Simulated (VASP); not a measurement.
Write the native input for VASP 6.6.1 that does the following.

```
Task                   : single point
Functional             : r2SCAN
Potentials or basis    : VASP PAW PBE potentials, release 64 (Lu)
Cutoff                 : 520 eV
k mesh                 : 5 × 5 × 3
Occupations            : fermi-dirac, width 0.05 eV
Spin                   : no spin polarisation
Dipole correction      : no
Further INCAR settings : ALGO = Normal; EDIFF = 1e-06; NBANDS = 32
```

The system is Lu.

```
Lu
1.0
     3.50310    0.00000    0.00000
    -1.75155    3.03377    0.00000
     0.00000    0.00000    5.55090
Lu
2
Direct
  0.66667 0.33333 0.75000
  0.33333 0.66667 0.25000
```

The input as run:

POSCAR

```
Lu
1.0
    3.5031000000      0.0000000000      0.0000000000
   -1.7515500000      3.0337735920      0.0000000000
    0.0000000000      0.0000000000      5.5509000000
Lu
2
Direct
    0.6666666667      0.3333333333      0.7500000000
    0.3333333333      0.6666666667      0.2500000000
```

INCAR.step1

```
SYSTEM = Lu
PREC     = Accurate       ! precision mode
ENCUT    = 520            ! plane-wave cutoff, eV
ISMEAR   = -1             ! smearing method
SIGMA    = 0.05           ! smearing width, eV
LREAL    = .FALSE.        ! projectors in reciprocal space
LASPH    = .TRUE.         ! aspherical terms in the spheres
NELM     = 80             ! most SCF steps
NBANDS   = 32             ! bands
GGA      = PE             ! functional
ALGO     = Normal         ! electronic algorithm
EDIFF    = 1E-4           ! SCF threshold, eV
LWAVE    = .TRUE.         ! write WAVECAR
LCHARG   = .FALSE.        ! write CHGCAR
```

INCAR.step2

```
SYSTEM = Lu
PREC     = Accurate       ! precision mode
ENCUT    = 520            ! plane-wave cutoff, eV
EDIFF    = 1E-6           ! SCF threshold, eV
ISMEAR   = -1             ! smearing method
SIGMA    = 0.05           ! smearing width, eV
LREAL    = .FALSE.        ! projectors in reciprocal space
LASPH    = .TRUE.         ! aspherical terms in the spheres
NELM     = 80             ! most SCF steps
ALGO     = Normal         ! electronic algorithm
ISIF     = 2              ! what is computed and relaxed
LWAVE    = .FALSE.        ! write WAVECAR
LCHARG   = .FALSE.        ! write CHGCAR
METAGGA  = R2SCAN         ! meta-GGA
LMIXTAU  = .TRUE.       
NBANDS   = 32             ! bands
ISTART   = 1
```

KPOINTS

```
Automatic mesh
0
G
  5 5 3
  0 0 0
```

Potentials or basis: VASP PAW PBE potentials, release 64 (Lu).

The run is started by

```console
$ cat potpaw_PBE.64/Lu/POTCAR > POTCAR
$ cp INCAR.step1 INCAR
$ mpirun -np 1 vasp_std > vasp.out
$ cp INCAR.step2 INCAR
$ mpirun -np 1 vasp_std > vasp.out
```

It gave:

The pressure is 0.1 GPa and the band gap on the k mesh is zero (bands 25 and 26 overlap by 1.25 eV).

Caveat: the k points lie up to 0.41 Å⁻¹ apart, too coarse for converged energies and pressures of a metal; the PAW data sets were made with another functional, which shifts forces and pressure a little; spin-orbit coupling is left out, which moves the levels of the heavy elements.

It took 96 s on 1 thread of Intel(R) Xeon(R) Processor (Emerald Rapids) (shared host), peak memory 0.19 GiB.
